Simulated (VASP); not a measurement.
The system is Te2Mo, a slab with vacuum.

```
Mo Te
1.0
     3.41891    0.00000    0.00000
    -1.70945    2.96086    0.00000
     0.00000    0.00000   31.53418
Mo Te
1 2
Direct
  0.33333 0.66667 0.28540
  0.66667 0.33333 0.34385
  0.66667 0.33333 0.22695
```

This cell differs from its parent crystal: strain -4.0%.

Base run:

* Program: VASP 6.6.1
* Functional: r2SCAN
* Potentials or basis: VASP PAW PBE potentials, release 64 (Mo_sv, Te)
* Cutoff: 520 eV
* k mesh: 12 × 12 × 1
* Occupations: gaussian, width 0.01 eV
* Spin: no spin polarisation

Its results: band gap on the k mesh 1.30 eV, indirect (least direct gap 1.51 eV); largest force 0.028 eV/Å.

**Question.** The run is repeated on the same cell with these changes: functional from r2SCAN to PBE; occupations from gaussian, width 0.01 eV to fermi-dirac, width 0.02 eV. What comes out?

**Answer.** Band gap on the k mesh 1.19 eV, indirect (least direct gap 1.41 eV); largest force 0.261 eV/Å.

Caveats: spin-orbit coupling is left out, which moves the levels of the heavy elements; the PAW data sets were made with another functional, which shifts forces and pressure a little (some runs).

A k mesh can miss the band edges.

Wall time of the runs with 3 atoms in the input: PBE single point, 91 s; r2SCAN single point, 7.4 min. They ran on one MPI rank of Intel Xeon 6975P-C (Granite Rapids). Launch command: `mpirun -np 1 vasp_std > vasp.out`. Each time covers all that its run computed. The hosts were shared with other jobs, which can slow a run.
